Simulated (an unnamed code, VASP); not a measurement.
**Two plane-wave programs on Pt2Br3**

```xyz
5
Lattice="6.0083 0.0000 0.0000 -3.0041 5.2033 0.0000 0.0000 0.0000 4.8753" Properties=species:S:1:pos:R:3 pbc="T T T"
Pt    0.0000    3.4689    1.2145
Pt    0.0000    3.4689    3.6608
Br    1.5021    0.8672    2.4377
Br    4.5062    0.8672    2.4377
Br    3.0041    3.4689    2.4377
```

Alike in both runs: functional PBE; k mesh 6 × 6 × 4; occupations gaussian, width 0.1 eV; no spin polarisation.

The unnamed code relaxed the structure, and its values are those at the end. VASP's run is a single point on that final structure, the one shown.

|  | VASP | unnamed code |
| --- | --- | --- |
| version | VASP 6.6.1 | unnamed code |
| potentials or method | VASP PAW PBE potentials, release 64 (Pt, Br) | scalar-relativistic, plane waves, PAW |
| plane-wave cutoff (eV) | 520 | 420 |
| valence electrons in the cell | 41 | 57 |

|  | VASP | unnamed code | unnamed code less VASP |
| --- | --- | --- | --- |
| gap on the k mesh at the Fermi level (eV) | none | none | - |
| pressure (GPa) | -0.2 | -0.1 | +0.08 |
| rms of the force components (eV/Å) | 0.002 | 0.007 | +0.0050 |

A gap of «none» marks a metal or a gap that the smearing closes. VASP's potentials hold 41 valence electrons a cell and the unnamed code's 57, so a difference there can come from the potentials and not from the codes.

Neither program's run includes spin-orbit coupling.

How long it took:

|  | unnamed code | VASP |
| --- | --- | --- |
| wall time | 108 s | not given |
| run on | 1 thread | 1 core |
| processor | Arm Neoverse V1 | virtual AMD Turin |
| launch command | `dft run input.yaml --threads 1 --pin off --max-ram 2560MiB --backend cpu --events-out ev --progress --plain --runs-dir out` | `mpirun -np 1 vasp_std > vasp.out` |

Each run was timed once on a host shared with other jobs, which can slow it. The unnamed code's time covers its whole relaxation, of 10 steps. The unnamed code was a development build.
